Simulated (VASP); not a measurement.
# Co (a cell with a defect) in VASP: single point with PBE

Aim: the single point of Co (a cell with a defect) with PBE.

All numbers are computed with VASP 6.6.1; they aren't measurements. Logs are shortened: lines on timing, memory, paths and dates and some standing lists are left out, and cuts for length are marked.

### Step 1. The cell of the first run

The cell holds a defect, 35 atoms: a = 7.363 Å, b = 7.363 Å, c = 7.914 Å, α = 90.00°, β = 90.00°, γ = 120.00°.

### Step 2. Single point, PBE

Contents of INCAR:

```
SYSTEM = Co
ALGO = Normal
EDIFF = 1E-6
ENCUT = 520
GGA = PE
GGA_COMPAT = .False.
ISIF = 2
ISMEAR = 1
LASPH = .True.
LCHARG = .False.
LREAL = Auto
LWAVE = .False.
NBANDS = 180
NELM = 120
PREC = Accurate
SIGMA = 0.1
```

Contents of KPOINTS:

```
k-points
0
Gamma
  2 2 2
  0 0 0
```

Contents of POSCAR:

```
Co
1.0
    7.3628142200      0.0000000900      0.0000000000
   -3.6814071800      6.3763841100      0.0000000000
    0.0000000000      0.0000000000      7.9135591100
Co
35
Direct
    0.1110650573      0.2222468239      0.1249259562
    0.2198697997      0.1131738097      0.3773373337
    0.4446796631      0.5540235149      0.6250930811
    0.2198043722      0.1134285403      0.8724595301
    0.1110565373      0.5550628593      0.1251386780
    0.2198719922      0.4398546072      0.3777918829
    0.1090101012      0.5536848246      0.6251102432
    0.2200602658      0.4403050024      0.8727205288
    0.1108022782      0.8891929927      0.1250650304
    0.2231863427      0.7782748817      0.3757455116
    0.1093518173      0.8888938810      0.6250784473
    0.2231923673      0.7784005190      0.8744306908
    0.4438586621      0.2222103688      0.1250989209
    0.5546698127      0.1096136361      0.3756365287
    0.4443641008      0.2238194814      0.6251478225
    0.5547221671      0.1097222162      0.8745533141
    0.4439542996      0.5552385532      0.1253100236
    0.5538093939      0.4434714687      0.3758400957
    0.5537672795      0.4436567764      0.8744266537
    0.4443143266      0.8888275070      0.1252511499
    0.5548200775      0.7784530872      0.3759602648
    0.4441946651      0.8887756951      0.6252089258
    0.5548856386      0.7785558219      0.8745870762
    0.7782174529      0.2221976493      0.1250873725
    0.8933400508      0.1133414790      0.3776399243
    0.7791243555      0.2237719445      0.6249695330
    0.8932497288      0.1135083130      0.8725552517
    0.7776769959      0.5555088102      0.1249197471
    0.8894446492      0.4434591915      0.3757699265
    0.7776584948      0.5556365957      0.6251559878
    0.8894840928      0.4434299097      0.8743575932
    0.7781366226      0.8894088814      0.1251243522
    0.8895181922      0.7791929084      0.3758326493
    0.7794520684      0.8889410667      0.6250336788
    0.8895551825      0.7793960973      0.8742897068
```

Potentials or basis: VASP PAW PBE potentials, release 64 (Co).

On the command line:

```bash
cat potpaw_PBE.64/Co/POTCAR > POTCAR
mpirun -np 1 vasp_std > vasp.out
```

OUTCAR:

```text
SYSTEM = Co
   EDIFF = 1E-6
   ENCUT = 520
   GGA = PE
   ISIF = 2
   ISMEAR = 1
   LASPH = .True.
   LREAL = Auto
   NELM = 120
   PREC = Accurate

 ion  position               nearest neighbor table
   1  0.111  0.222  0.125-   4 2.43   8 2.43  27 2.43   2 2.43  25 2.43   6 2.44  13 2.45   5 2.45
                            24 2.45  32 2.45   9 2.45  17 2.45
   2  0.220  0.113  0.377-  25 2.40   6 2.41  11 2.43  15 2.43   1 2.43  18 2.45  33 2.45  13 2.45
                             9 2.45  10 2.48  14 2.48
   3  0.445  0.554  0.625-  19 2.42  18 2.42   6 2.43   8 2.43  15 2.43  21 2.44  23 2.44  30 2.45
                            34 2.47  22 2.47   7 2.47
   4  0.220  0.113  0.872-  27 2.40   8 2.41  15 2.43  11 2.43   1 2.43  19 2.45  35 2.45  13 2.46
                             9 2.46  12 2.48  16 2.48
   5  0.111  0.555  0.125-  29 2.44  31 2.44  10 2.44  12 2.44  17 2.45   1 2.45  24 2.45   8 2.45
                            20 2.46  28 2.46   6 2.46   9 2.46
   6  0.220  0.440  0.378-  25 2.40   2 2.41   7 2.43   3 2.43   1 2.44  18 2.45  29 2.45  17 2.46
                             5 2.46  10 2.48  21 2.48
   7  0.109  0.554  0.625-  31 2.42  29 2.42   6 2.43   8 2.43  26 2.43  10 2.44  12 2.44  30 2.45
                            11 2.47  22 2.47   3 2.47
   8  0.220  0.440  0.873-   4 2.41  27 2.41   7 2.43   3 2.43   1 2.43  19 2.44  31 2.45   5 2.45
                            17 2.46  12 2.48  23 2.48
   9  0.111  0.889  0.125-  35 2.43  33 2.43  12 2.44  10 2.44  32 2.45   1 2.45  13 2.45   2 2.45
[... 39 lines left out ...]
  29  0.889  0.443  0.376-  26 2.42   7 2.42  24 2.43   5 2.44  30 2.44  28 2.44  25 2.45   6 2.45
                            10 2.46  14 2.46  18 2.47  33 2.47
  30  0.778  0.556  0.625-  35 2.43  33 2.43  19 2.44  31 2.44  18 2.44  29 2.44   3 2.45   7 2.45
                            34 2.45  11 2.45  15 2.45  26 2.45
  31  0.889  0.443  0.874-   7 2.42  26 2.42  24 2.43  30 2.44   5 2.44  27 2.44  28 2.44   8 2.45
                            16 2.46  12 2.46  19 2.47  35 2.47
  32  0.778  0.889  0.125-  33 2.44  35 2.44  23 2.44  21 2.44  24 2.45   9 2.45   1 2.45  20 2.46
                            25 2.46  28 2.46  27 2.46  17 2.46
  33  0.890  0.779  0.376-  34 2.42  11 2.42  30 2.43   9 2.43  32 2.44  28 2.44   2 2.45  25 2.45
                            10 2.46  21 2.46  29 2.47  18 2.47
  34  0.779  0.889  0.625-  35 2.42  33 2.42  25 2.42  27 2.43  11 2.43  21 2.44  23 2.44  30 2.45
                             3 2.47  26 2.47  22 2.47
  35  0.890  0.779  0.874-  34 2.42  11 2.42  30 2.43   9 2.43  32 2.44  28 2.44   4 2.45  27 2.45
                            12 2.46  23 2.46  19 2.47  31 2.47

  LATTYP: Found a hexagonal cell.
 ALAT       =     7.3628142200
 C/A-ratio  =     1.0748008674

  Lattice vectors:

 A1 = (   7.3628142200,   0.0000000900,   0.0000000000)
 A2 = (  -3.6814071800,   6.3763841100,   0.0000000000)
 A3 = (   0.0000000000,   0.0000000000,   7.9135591100)

Analysis of symmetry for initial positions (statically):
=====================================================================
 Subroutine PRICEL returns:
 Original cell was already a primitive cell.
[... 188 lines left out ...]
   IALGO  =     38    algorithm
   IMIX   =      4    mixing-type and parameters
     AMIX     =   0.40;   BMIX     =  1.00
     AMIX_MAG =   1.60;   BMIX_MAG =  1.00
  volume/ion in A,a.u.               =      10.62        71.63
  Fermi-wavevector in a.u.,A,eV,Ry     =   1.549464  2.928063 32.665414  2.400840
  Thomas-Fermi vector in A             =   2.654268
   LORBIT       =      0    0 simple, 1 ext, 2 COOP (PROOUT), +10 PAW based schemes
   GGA     = PE    functional components
   LHFCALC =     F    Hartree Fock is set to
   AEXX    =    0.0000 exact exchange contribution
   IVDW    =     0    specifies the selected vdW correction
   LEPSILON=     F    determine dielectric tensor
   LRPA    =     F    only Hartree local field effects (RPA)
 non-spin polarized calculation
 Methfessel and Paxton  Order N= 1 SIGMA  =   0.10
  energy-cutoff  :      520.00
  volume of cell :      371.53
 maximum number of plane-waves:     10098
 NGX is ok and might be reduce to    56
   NGX = 27   NGY = 27   NGZ = 29

 number of electron     314.9999937 magnetization

 Free energy of the ion-electron system (eV)
  ---------------------------------------------------
  ext. energy  EPLUGINS =         0.00000000
  ---------------------------------------------------
  free energy    TOTEN  =      -236.55428203 eV

  energy without entropy =     -236.56453763  energy(sigma->0) =     -236.55770056

 E-fermi :  10.4179     XC(G=0): -13.5194

 val. band max:       10.4158710560   @ k =   0.0000   0.5000   0.0000
 cond. band min:      10.4211001678   @ k =   0.5000   0.0000   0.5000
 fundamental gap:      0.0052291118
 Fermi energy:        10.4178683534

 k-point     1 :       0.0000    0.0000    0.0000
  band No.  band energies     occupation
      1       1.4800      2.00000
      2       3.7832      2.00000
      3       3.8648      2.00000
      4       4.7196      2.00000
      5       4.7659      2.00000
      6       4.7660      2.00000
[... 1365 lines left out ...]
    168      10.6469     -0.00561
    169      10.6549     -0.00405
 [bands above 169 left out]

------------------------ aborting loop because EDIFF is reached ----------------------------------------

  FORCE on cell =-STRESS in cart. coord.  units (eV):
  Direction    XX          YY          ZZ          XY          YZ          ZX
  --------------------------------------------------------------------------------------
  -------------------------------------------------------------------------------------
  Total       -3.1163848     -3.1231879    -13.8340146     -0.0064569      0.0163026     -0.0079970
  in kB      -13.4391406    -13.4684781    -59.6579938     -0.0278447      0.0703036     -0.0344863
  external PRESSURE =     -28.8552042 kB  Pullay stress =       0.0000000 kB

 VOLUME and BASIS-vectors are now :
 -----------------------------------------------------------------------------
  energy-cutoff  :      520.00
  volume of cell :      371.53
      direct lattice vectors                 reciprocal lattice vectors
     7.362814220  0.000000090  0.000000000     0.135817632  0.078414349  0.000000000
    -3.681407180  6.376384110  0.000000000    -0.000000002  0.156828694  0.000000000
     0.000000000  0.000000000  7.913559110     0.000000000  0.000000000  0.126365392

 POSITION                                       TOTAL-FORCE (eV/Angst)
 -----------------------------------------------------------------------------------
     -0.00043      1.41713      0.98861        -0.002231      0.003208      0.010483
      1.20222      0.72164      2.98608        -0.013855      0.010340      0.008391
      1.23451      3.53267      4.94671        -0.014931     -0.001205      0.005537
      1.20080      0.72326      6.90426        -0.008832      0.003897      0.004594
     -1.22572      3.53929      0.99029        -0.002833     -0.000620     -0.000506
     -0.00041      2.80468      2.98968        -0.001165     -0.014365     -0.006066
[... 27 lines left out ...]
      2.46641      5.66823      4.94624        -0.007313      0.002263      0.006359
      3.68036      4.96973      6.91874        -0.002715      0.000141      0.017358
 -----------------------------------------------------------------------------------
    total drift:                                0.000312     -0.002225      0.000651

  FREE ENERGIE OF THE ION-ELECTRON SYSTEM (eV)
  ---------------------------------------------------
  free  energy   TOTEN  =      -236.5542820284 eV

  energy  without entropy=     -236.5645376309  energy(sigma->0) =     -236.55770056
```

OSZICAR:

```text
N       E                     dE             d eps       ncg     rms          rms(c)
DAV:   1     0.284878575822E+04    0.28488E+04   -0.13195E+05  2880   0.240E+03
DAV:   2     0.777616140286E+02   -0.27710E+04   -0.27294E+04  2880   0.516E+02
DAV:   3    -0.234143628809E+03   -0.31191E+03   -0.27862E+03  2880   0.212E+02
DAV:   4    -0.277293998341E+03   -0.43150E+02   -0.40910E+02  5052   0.509E+01
[... 32 lines left out ...]
DAV:  37    -0.236554289691E+03    0.93195E-05   -0.10768E-06  4952   0.351E-02    0.273E-02
DAV:  38    -0.236554285281E+03    0.44095E-05    0.80771E-06  4016   0.240E-02    0.668E-03
DAV:  39    -0.236554284728E+03    0.55338E-06    0.10693E-05  2048   0.164E-02    0.158E-02
DAV:  40    -0.236554282826E+03    0.19022E-05    0.82910E-06  1896   0.157E-02    0.666E-03
DAV:  41    -0.236554282028E+03    0.79714E-06    0.73720E-06  1800   0.642E-03
   1 F= -.23655428E+03 E0= -.23655770E+03  d E =0.102556E-01
```

stdout:

```text
POSCAR found type information on POSCAR Co
 POSCAR found :  1 types and      35 ions
 scaLAPACK will be used
 LDA part: xc-table for (Slater+PW92), standard interpolation
 POSCAR, INCAR and KPOINTS ok, starting setup
 FFT: planning ... GRIDC
 FFT: planning ... GRID_SOFT
 FFT: planning ... GRID
 WAVECAR not read
 entering main loop
```

It took 2.4 h on 1 thread of Intel Xeon 8259CL, shared host; peak memory 0.67 GiB.

What came out:

| Quantity | Value |
| --- | --- |
| Free energy | -236.5543 eV |
| Pressure | -2.9 GPa |
| Largest force | 0.021 eV/Å |
| Band gap on the k mesh | zero (an odd number of electrons rules out a gap without spin polarisation) |

Forces on the atoms (eV/Å):
```
Co  -0.002  0.003  0.010
Co  -0.014  0.010  0.008
Co  -0.015 -0.001  0.006
Co  -0.009  0.004  0.005
Co  -0.003 -0.001 -0.001
Co  -0.001 -0.014 -0.006
Co   0.013  0.009 -0.001
Co   0.002 -0.021 -0.005
Co   0.008  0.008 -0.002
Co   0.014  0.004 -0.004
Co   0.000  0.000 -0.001
Co   0.014  0.002  0.008
Co  -0.001 -0.002 -0.004
Co  -0.001 -0.001  0.002
Co  -0.003 -0.001 -0.004
Co  -0.001 -0.002  0.002
Co   0.001 -0.006 -0.006
Co   0.003  0.006 -0.014
Co   0.002  0.000  0.013
Co  -0.005 -0.002 -0.008
Co  -0.005  0.001 -0.013
Co   0.001 -0.002 -0.004
Co  -0.006 -0.004 -0.001
Co  -0.005 -0.003  0.000
Co   0.013  0.007 -0.004
Co   0.001 -0.003  0.006
Co   0.016  0.001 -0.001
Co  -0.002  0.000  0.010
Co  -0.003  0.007 -0.011
Co   0.004 -0.008 -0.004
Co  -0.004  0.008  0.014
Co   0.002 -0.002  0.002
Co  -0.004 -0.001 -0.017
Co  -0.007  0.002  0.006
Co  -0.003  0.000  0.017
```

Levels at points of the mesh, in eV from the Fermi level:
```csv
k point,band 157,band 158,band 159,band 160,band 161,band 162,band 163,band 164
"(0.00, 0.00, 0.00)",-0.01,0.00,0.02,0.06,0.06,0.07,0.07,0.08
"(0.50, 0.00, 0.00)",0.17,0.17,0.18,0.20,0.20,0.22,0.29,0.30
"(0.00, 0.50, 0.00)",0.17,0.17,0.18,0.20,0.20,0.22,0.29,0.30
"(0.50, 0.50, 0.00)",0.17,0.17,0.18,0.20,0.20,0.22,0.29,0.30
"(0.00, 0.00, 0.50)",-0.14,-0.13,-0.13,-0.12,-0.12,-0.12,-0.12,-0.08
"(0.50, 0.00, 0.50)",-0.06,-0.04,-0.04,-0.03,-0.02,-0.02,0.00,0.07
"(0.00, 0.50, 0.50)",-0.06,-0.04,-0.04,-0.03,-0.02,-0.02,0.00,0.06
"(0.50, 0.50, 0.50)",-0.06,-0.04,-0.04,-0.03,-0.02,-0.02,0.00,0.07
```

Caveat: the k points lie up to 0.49 Å⁻¹ apart, too coarse for converged energies and pressures of a metal; the run has no spin polarisation. Spin polarisation is off, so any magnetic state and its effect on volume and gap are missing.
